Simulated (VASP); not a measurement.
# Li (P1) in VASP: further runs

Li is run at these levels: PBE; tasks: single point.

Everything below comes from runs of VASP 6.6.1. Logs are shortened: lines on timing, memory, paths and dates and some standing lists are left out, and cuts for length are marked.

**1. The cell of the first run**

The typed cell holds 16 atoms: a = 7.205 Å, b = 7.205 Å, c = 7.205 Å, α = 90.00°, β = 90.00°, γ = 90.00°.

**2. Single point, PBE**

Input file INCAR:

```
PREC     = Accurate       # precision mode
ENCUT    = 520            # plane-wave cutoff, eV
EDIFF    = 1E-7           # SCF threshold, eV
ISMEAR   = -1             # smearing method
SIGMA    = 0.16           # smearing width, eV
LREAL    = Auto         
LASPH    = T              # aspherical terms in the spheres
NELM     = 60             # most SCF steps
ALGO     = Normal         # electronic algorithm
ISIF     = 2              # what is computed and relaxed
LWAVE    = F              # write WAVECAR
LCHARG   = F              # write CHGCAR
GGA      = PE             # functional
NBANDS   = 38             # bands
```

Input file KPOINTS:

```
Automatic mesh
0
Gamma
  2 2 2
```

Input file POSCAR:

```
Li
1.0
    7.2053150000      0.0000000000      0.0000000000
    0.0000000000      7.2053150000      0.0000000000
    0.0000000000      0.0000000000      7.2053150000
Li
16
Direct
    0.0640083050     -0.1387309229      0.0340859491
    0.5265973799      0.0876158780      0.0307689532
    0.0115053957      0.5124134059     -0.1565094656
    0.0925844325      0.0221641941      0.6307288439
    0.3182511799      0.1666408755      0.2857612748
    0.5080138759      0.4557469035      0.1241722256
    0.4961753927     -0.0059400595      0.5604890279
    0.8092498385      0.1859321903      0.3111036783
   -0.0205403928      0.5718140012      0.4397170700
    0.3162248979      0.7444782081      0.2413496148
    0.3459251955      0.2420019111      0.7364563520
    0.6532538827      0.4706386882      0.4919285278
    0.6993448586      0.7263110634      0.1846692338
    0.9895472995      0.2372276576      0.9789023797
    0.2817087109      0.7008298735      0.7906108199
    0.7293366078      0.8386586846      0.7662954361
```

Potentials or basis: VASP PAW PBE potentials, release 64 (Li_sv).

The run is started by

```console
$ cat potpaw_PBE.64/Li_sv/POTCAR > POTCAR
$ mpirun -np 1 vasp_std > vasp.out
```

OUTCAR:

```text
PREC = Accurate
   ENCUT = 520
   EDIFF = 1E-7
   ISMEAR = -1
   LREAL = Auto
   LASPH = T
   NELM = 60
   ISIF = 2
   GGA = PE

 ion  position               nearest neighbor table
   1  0.064  0.861  0.034-  10 2.50
   2  0.527  0.088  0.031-   5 2.44
   3  0.012  0.512  0.843-  14 2.22  15 2.40
   4  0.093  0.022  0.631-  11 2.53
   5  0.318  0.167  0.286-   2 2.44
   6  0.508  0.456  0.124-  13 2.43
   7  0.496  0.994  0.560-  11 2.44  16 2.51
   8  0.809  0.186  0.311-
   9  0.979  0.572  0.440-  12 2.49
  10  0.316  0.744  0.241-   1 2.50
  11  0.346  0.242  0.736-   7 2.44   4 2.53
  12  0.653  0.471  0.492-   9 2.49
  13  0.699  0.726  0.185-   6 2.43
  14  0.990  0.237  0.979-   3 2.22
  15  0.282  0.701  0.791-   3 2.40
  16  0.729  0.839  0.766-   7 2.51

  LATTYP: Found a simple cubic cell.
 ALAT       =     7.2053150000

  Lattice vectors:

 A1 = (   7.2053150000,   0.0000000000,   0.0000000000)
 A2 = (   0.0000000000,   7.2053150000,   0.0000000000)
 A3 = (   0.0000000000,   0.0000000000,   7.2053150000)

Analysis of symmetry for initial positions (statically):
=====================================================================
 Subroutine PRICEL returns:
 Original cell was already a primitive cell.

 Routine SETGRP: Setting up the symmetry group for a
 simple cubic supercell.

 Subroutine GETGRP returns: Found  1 space group operations
 (whereof  1 operations were pure point group operations)
 out of a pool of 48 trial point group operations.

The static configuration has the point symmetry C_1 .

Analysis of symmetry for dynamics (positions and initial velocities):
=====================================================================
 Subroutine PRICEL returns:
 Original cell was already a primitive cell.

 Routine SETGRP: Setting up the symmetry group for a
 simple cubic supercell.

 Subroutine GETGRP returns: Found  1 space group operations
 (whereof  1 operations were pure point group operations)
 out of a pool of 48 trial point group operations.

The dynamic configuration has the point symmetry C_1 .

 Subroutine INISYM returns: Found  1 space group operations
 (whereof  1 operations are pure point group operations),
 and found     1 'primitive' translations

----------------------------------------------------------------------------------------

                                     Primitive cell

  volume of cell :     374.0752

  direct lattice vectors                    reciprocal lattice vectors
     7.205315000  0.000000000  0.000000000     0.138786438  0.000000000  0.000000000
     0.000000000  7.205315000  0.000000000     0.000000000  0.138786438  0.000000000
     0.000000000  0.000000000  7.205315000     0.000000000  0.000000000  0.138786438

  length of vectors
     7.205315000  7.205315000  7.205315000     0.138786438  0.138786438  0.138786438

  position of ions in fractional coordinates (direct lattice)
     0.064008305  0.861269077  0.034085949
     0.526597380  0.087615878  0.030768953
     0.011505396  0.512413406  0.843490534
     0.092584432  0.022164194  0.630728844
     0.318251180  0.166640876  0.285761275
     0.508013876  0.455746903  0.124172226
[... 8 lines left out ...]
     0.281708711  0.700829873  0.790610820
     0.729336608  0.838658685  0.766295436

  ion indices of the primitive-cell ions
   primitive index   ion index
                 1           1
                 2           2
                 3           3
                 4           4
                 5           5
                 6           6
[... 8 lines left out ...]
                15          15
                16          16

----------------------------------------------------------------------------------------

 KPOINTS: Automatic mesh

Automatic generation of k-mesh.
 Grid dimensions read from file:
 generate k-points for:    2    2    2

 Generating k-lattice:

  Cartesian coordinates                     Fractional coordinates (reciprocal lattice)
     0.069393219  0.000000000  0.000000000     0.500000000  0.000000000  0.000000000
     0.000000000  0.069393219  0.000000000     0.000000000  0.500000000  0.000000000
     0.000000000  0.000000000  0.069393219     0.000000000  0.000000000  0.500000000

  Length of vectors
     0.069393219  0.069393219  0.069393219

  Shift w.r.t. Gamma in fractional coordinates (k-lattice)
     0.000000000  0.000000000  0.000000000

 Subroutine IBZKPT returns following result:
 ===========================================

 Found      8 irreducible k-points:

 Following reciprocal coordinates:
            Coordinates               Weight
  0.000000  0.000000  0.000000      1.000000
  0.500000  0.000000  0.000000      1.000000
  0.000000  0.500000  0.000000      1.000000
  0.000000  0.000000  0.500000      1.000000
  0.500000  0.500000  0.000000      1.000000
  0.000000  0.500000  0.500000      1.000000
  0.500000  0.000000  0.500000      1.000000
  0.500000  0.500000  0.500000      1.000000
   k-points           NKPTS =      8   k-points in BZ     NKDIM =      8   number of bands    NBANDS=     38
   number of dos      NEDOS =    301   number of ions     NIONS =     16
   total plane-waves  NPLWV = 157464
   dimension x,y,z NGX =    54 NGY =   54 NGZ =   54
   dimension x,y,z NGXF=   108 NGYF=  108 NGZF=  108
   ions per type =              16
   NGX,Y,Z   is equivalent  to a cutoff of  12.46, 12.46, 12.46 a.u.
   NGXF,Y,Z  is equivalent  to a cutoff of  24.92, 24.92, 24.92 a.u.
 SYSTEM =  unknown system
   PREC   = accura    normal or accurate (medium, high low for compatibility)
   ISTART =      0    job   : 0-new  1-cont  2-samecut
   ICHARG =      2    charge: 1-file 2-atom 10-const
   ISPIN  =      1    spin polarized calculation?
   LNONCOLLINEAR =      F non collinear calculations
   LSORBIT =      F    spin-orbit coupling
   LASPH  =      T    aspherical Exc in radial PAW
   ENCUT  =  520.0 eV  38.22 Ry    6.18 a.u.  13.40 13.40 13.40*2*pi/ulx,y,z
   NELM   =     60;   NELMIN=  2; NELMDL= -5     # of ELM steps
   EDIFF  = 0.1E-06   stopping-criterion for ELM
   LREAL  =      T    real-space projection
   EDIFFG = 0.1E-05   stopping-criterion for IOM
   NSW    =      0    number of steps for IOM
   IBRION =     -1    ionic relax: 0-MD 1-quasi-New 2-CG
   NFREE  =      0    steps in history (QN), initial steepest desc. (CG)
   ISIF   =      2    stress and relaxation
   ISYM   =      2    0-nonsym 1-usesym 2-fastsym
   POTIM  = 0.5000    time-step for ionic-motion
   TEBEG  =    0.0;   TEEND  =   0.0 temperature during run
   PSTRESS=    0.0 pullay stress
   NELECT =      48.0000    total number of electrons
   NUPDOWN=      -1.0000    fix difference up-down
   EMIN   =  10.00;   EMAX   =-10.00  energy-range for DOS
   EFERMI =   0.00;   METHOD = LEGACY
   ISMEAR =    -1;   SIGMA  =   0.16  broadening in eV -4-tet -1-fermi 0-gaus
   EFERMI_NEDOS =   21; number of points for ismear=-14 and -15
   IALGO  =     38    algorithm
   IMIX   =      4    mixing-type and parameters
     AMIX     =   0.40;   BMIX     =  1.00
     AMIX_MAG =   1.60;   BMIX_MAG =  1.00
  volume/ion in A,a.u.               =      23.38       157.77
  Fermi-wavevector in a.u.,A,eV,Ry     =   0.825725  1.560395  9.276756  0.681822
  Thomas-Fermi vector in A             =   1.937634
   LORBIT       =      0    0 simple, 1 ext, 2 COOP (PROOUT), +10 PAW based schemes
   GGA     = PE    functional components
   LHFCALC =     F    Hartree Fock is set to
   AEXX    =    0.0000 exact exchange contribution
   IVDW    =     0    specifies the selected vdW correction
   LEPSILON=     F    determine dielectric tensor
   LRPA    =     F    only Hartree local field effects (RPA)
 non-spin polarized calculation
  energy-cutoff  :      520.00
  volume of cell :      374.08
 maximum number of plane-waves:     10090
 NGX is ok and might be reduce to    54

 number of electron      48.0000018 magnetization

 Free energy of the ion-electron system (eV)
  ---------------------------------------------------
  ext. energy  EPLUGINS =         0.00000000
  ---------------------------------------------------
  free energy    TOTEN  =       -26.96482272 eV

  energy without entropy =      -26.21882585  energy(sigma->0) =      -26.59182429

 E-fermi :   0.0852     XC(G=0):  -6.6556

 val. band max:        0.0363571350   @ k =   0.5000   0.0000   0.5000
 cond. band min:       0.0912146110   @ k =   0.0000   0.0000   0.5000
 fundamental gap:      0.0548574760
 Fermi energy:         0.0852395129

 k-point     1 :       0.0000    0.0000    0.0000
  band No.  band energies     occupation
      1     -47.1242      2.00000
      2     -47.0021      2.00000
      3     -46.9529      2.00000
      4     -46.8217      2.00000
      5     -46.7856      2.00000
      6     -46.7599      2.00000
[... 28 lines left out ...]
     35       2.5500      0.00000
     36       3.0462      0.00000

 k-point     2 :       0.5000    0.0000    0.0000
  band No.  band energies     occupation
      1     -47.1242      2.00000
      2     -47.0021      2.00000
      3     -46.9529      2.00000
      4     -46.8217      2.00000
      5     -46.7856      2.00000
      6     -46.7599      2.00000
[... 28 lines left out ...]
     35       2.7983      0.00000
     36       3.0366      0.00000

 k-point     3 :       0.0000    0.5000    0.0000
  band No.  band energies     occupation
      1     -47.1242      2.00000
      2     -47.0021      2.00000
      3     -46.9529      2.00000
      4     -46.8217      2.00000
      5     -46.7856      2.00000
      6     -46.7599      2.00000
[... 28 lines left out ...]
     35       2.9834      0.00000
     36       3.2633      0.00000
[... 118 lines left out ...]
 k-point     7 :       0.5000    0.0000    0.5000
  band No.  band energies     occupation
      1     -47.1242      2.00000
      2     -47.0021      2.00000
      3     -46.9529      2.00000
      4     -46.8217      2.00000
      5     -46.7856      2.00000
      6     -46.7599      2.00000
[... 28 lines left out ...]
     35       3.2947      0.00000
     36       3.5467      0.00000

 k-point     8 :       0.5000    0.5000    0.5000
  band No.  band energies     occupation
      1     -47.1241      2.00000
      2     -47.0021      2.00000
      3     -46.9529      2.00000
      4     -46.8217      2.00000
      5     -46.7856      2.00000
      6     -46.7599      2.00000
[... 28 lines left out ...]
     35       2.9000      0.00000
     36       3.0243      0.00000
 [bands above 36 left out]

------------------------ aborting loop because EDIFF is reached ----------------------------------------

  FORCE on cell =-STRESS in cart. coord.  units (eV):
  Direction    XX          YY          ZZ          XY          YZ          ZX
  --------------------------------------------------------------------------------------
  -------------------------------------------------------------------------------------
  Total        0.6905664      1.4234537     -1.1928066      0.1284392     -1.3633826     -1.2680279
  in kB        2.9577203      6.0967028     -5.1088331      0.5501099     -5.8394159     -5.4310086
  external PRESSURE =       1.3151966 kB  Pullay stress =       0.0000000 kB

 VOLUME and BASIS-vectors are now :
 -----------------------------------------------------------------------------
  energy-cutoff  :      520.00
  volume of cell :      374.08
      direct lattice vectors                 reciprocal lattice vectors
     7.205315000  0.000000000  0.000000000     0.138786438  0.000000000  0.000000000
     0.000000000  7.205315000  0.000000000     0.000000000  0.138786438  0.000000000
     0.000000000  0.000000000  7.205315000     0.000000000  0.000000000  0.138786438

 POSITION                                       TOTAL-FORCE (eV/Angst)
 -----------------------------------------------------------------------------------
      0.46120      6.20572      0.24560        -0.317088      0.385686      0.042295
      3.79430      0.63130      0.22170         0.301016     -0.593419     -0.427088
      0.08290      3.69210      6.07761        -0.576006      0.439653     -0.175509
      0.66710      0.15970      4.54460        -0.484511     -0.267767     -0.271738
      2.29310      1.20070      2.05900        -0.689713      0.278107      0.296823
      3.66040      3.28380      0.89470        -0.106326     -0.343911     -0.556927
[... 8 lines left out ...]
      2.02980      5.04970      5.69660         0.901129      0.206518     -0.234457
      5.25510      6.04280      5.52140         0.363901     -0.281455      0.255072
 -----------------------------------------------------------------------------------
    total drift:                                0.008524     -0.005856     -0.016205

  FREE ENERGIE OF THE ION-ELECTRON SYSTEM (eV)
  ---------------------------------------------------
  free  energy   TOTEN  =       -26.9648227201 eV

  energy  without entropy=      -26.2188258543  energy(sigma->0) =      -26.59182429
```

Wall time 4.7 min (1 thread of Intel Xeon 8481C, shared host); peak memory 0.38 GiB.

What came out:

* Free energy: -26.9648 eV
* Largest force: 0.954 eV/Å
* Band gap on the k mesh: zero (bands 24 and 25 overlap by 0.67 eV)

Forces in eV/Å, atoms in the order of the input:
```
Li  -0.317  0.386  0.042
Li   0.301 -0.593 -0.427
Li  -0.576  0.440 -0.176
Li  -0.485 -0.268 -0.272
Li  -0.690  0.278  0.297
Li  -0.106 -0.344 -0.557
Li   0.228 -0.413 -0.635
Li   0.010 -0.355  0.129
Li   0.684  0.145 -0.146
Li   0.060  0.092  0.507
Li  -0.053  0.802  0.306
Li  -0.768 -0.074  0.559
Li   0.512  0.637  0.034
Li  -0.067 -0.656  0.317
Li   0.901  0.207 -0.234
Li   0.364 -0.281  0.255
```

Levels at points of the mesh, in eV from the Fermi level:
```
           k point  band 21  band 22  band 23  band 24  band 25  band 26  band 27  band 28
(0.00, 0.00, 0.00)    -0.95    -0.84    -0.71     0.37     0.47     0.59     0.74     0.90
(0.50, 0.00, 0.00)    -0.52    -0.51    -0.44    -0.39    -0.25    -0.10     1.04     1.17
(0.00, 0.50, 0.00)    -0.57    -0.44    -0.41    -0.31    -0.24     0.04     0.79     1.13
(0.00, 0.00, 0.50)    -0.56    -0.53    -0.41    -0.38    -0.30     0.01     1.14     1.28
(0.50, 0.50, 0.00)    -0.31    -0.15    -0.06     0.02     0.17     0.27     0.34     0.75
(0.00, 0.50, 0.50)    -0.25    -0.17    -0.06     0.15     0.17     0.18     0.35     0.58
(0.50, 0.00, 0.50)    -0.29    -0.18    -0.07    -0.05     0.18     0.27     0.39     0.79
(0.50, 0.50, 0.50)    -1.49    -1.40    -1.34    -1.27     1.60     1.65     1.82     2.00
```

Caveat: the k points lie up to 0.44 Å⁻¹ apart, too coarse for converged energies and pressures of a metal; the cutoff is under 1.25 times the usual one of these potentials, so pressure, stress and relaxed cells hold a basis-set (Pulay) error.

**3. Single point, PBE**

Input file INCAR:

```
SYSTEM = Li
PREC = Accurate
ENCUT = 520
EDIFF = 1E-6
ISMEAR = -1
SIGMA = 0.16
LREAL = Auto
LASPH = .TRUE.
NELM = 100
ALGO = Normal
ISIF = 2
LWAVE = .FALSE.
LCHARG = .TRUE.
GGA = PE
LELF = .TRUE.
LVHAR = .TRUE.
NBANDS = 38
```

Input file KPOINTS:

```
Automatic mesh
0
G
  2 2 2
  0 0 0
```

Input file POSCAR:

```
Li
1.0
    7.2053150000      0.0000000000      0.0000000000
    0.0000000000      7.2053150000      0.0000000000
    0.0000000000      0.0000000000      7.2053150000
Li
16
Direct
    0.2896056592      0.0577351580      0.1062132606
    0.6450099683      0.1405212680      0.1087252951
    0.1230064196      0.5248625494     -0.4771755295
    0.0131569543      0.0199852470      0.4601047976
    0.3365015964      0.2795575211      0.3965128520
    0.5927152387      0.5815151732      0.1326104410
    0.5777956966      0.0086880310      0.5921184570
    0.8319969356      0.2318843798      0.5011855831
   -0.0978721957      0.4925947027      0.2089013457
    0.3329764209      0.7668228245      0.3490062544
    0.3821623343      0.4164425844      0.8063908379
    0.5953244237      0.6254965952      0.5175623828
    0.8336207369      0.9345045983      0.1666408755
    0.9637191434      0.2917290916      0.9466484116
    0.1690973955      0.9206814692      0.7687935920
    0.7842405224      0.7934004273      0.8064602311
```

Potentials or basis: VASP PAW PBE potentials, release 64 (Li_sv).

The run is started by

```console
$ cat potpaw_PBE.64/Li_sv/POTCAR > POTCAR
$ mpirun -np 1 vasp_std > vasp.out
```

Wall time 5 min (1 thread of Intel Xeon 8481C, shared host); peak memory 0.37 GiB.

Results (log left out):

```yaml
Free_energy: -26.4690 eV
Largest_force: 1.549 eV/Å
Band_gap_on_the_k_mesh: zero (bands 24 and 25 overlap by 0.62 eV)
```

Forces in eV/Å, atoms in the order of the input:
```
Li  -0.341 -0.015 -0.095
Li  -0.742  0.980 -0.155
Li  -0.468  0.318  0.459
Li   0.897 -0.919 -0.263
Li   0.290 -0.040 -0.085
Li  -0.612  0.023 -0.369
Li  -0.533  0.097 -0.026
Li  -0.754  1.337  0.208
Li   0.592  0.241  0.438
Li  -0.323  0.354 -0.238
Li   0.090 -0.142  0.120
Li   0.485 -0.432  0.109
Li   0.767 -1.112  0.361
Li   0.146 -0.351 -0.699
Li   0.260 -0.139  0.042
Li   0.246 -0.200  0.193
```

Levels at points of the mesh, in eV from the Fermi level:
| k point | band 21 | band 22 | band 23 | band 24 | band 25 | band 26 | band 27 | band 28 |
| --- | --- | --- | --- | --- | --- | --- | --- | --- |
| (0.00, 0.00, 0.00) | -0.94 | -0.82 | -0.74 | 0.41 | 0.45 | 0.66 | 0.74 | 1.06 |
| (0.50, 0.00, 0.00) | -0.61 | -0.46 | -0.40 | -0.29 | -0.21 | -0.11 | 0.97 | 1.27 |
| (0.00, 0.50, 0.00) | -0.58 | -0.53 | -0.44 | -0.27 | -0.21 | -0.13 | 1.14 | 1.34 |
| (0.00, 0.00, 0.50) | -0.62 | -0.44 | -0.37 | -0.29 | -0.15 | -0.05 | 0.84 | 1.03 |
| (0.50, 0.50, 0.00) | -0.33 | -0.17 | 0.02 | 0.10 | 0.14 | 0.20 | 0.54 | 0.58 |
| (0.00, 0.50, 0.50) | -0.47 | -0.17 | -0.10 | 0.01 | 0.16 | 0.25 | 0.64 | 0.78 |
| (0.50, 0.00, 0.50) | -0.48 | -0.29 | -0.04 | -0.01 | 0.19 | 0.33 | 0.67 | 0.88 |
| (0.50, 0.50, 0.50) | -1.52 | -1.38 | -1.32 | -1.11 | 1.62 | 1.73 | 1.88 | 1.98 |

Caveat: the k points lie up to 0.44 Å⁻¹ apart, too coarse for converged energies and pressures of a metal; the cutoff is under 1.25 times the usual one of these potentials, so pressure, stress and relaxed cells hold a basis-set (Pulay) error; forces of over 1 eV/Å act on the atoms, so gaps and moduli don't describe the material at rest.

[end of part 1 of 2]

The gap in the log of VASP goes by the Fermi energy; the results here count the filled bands.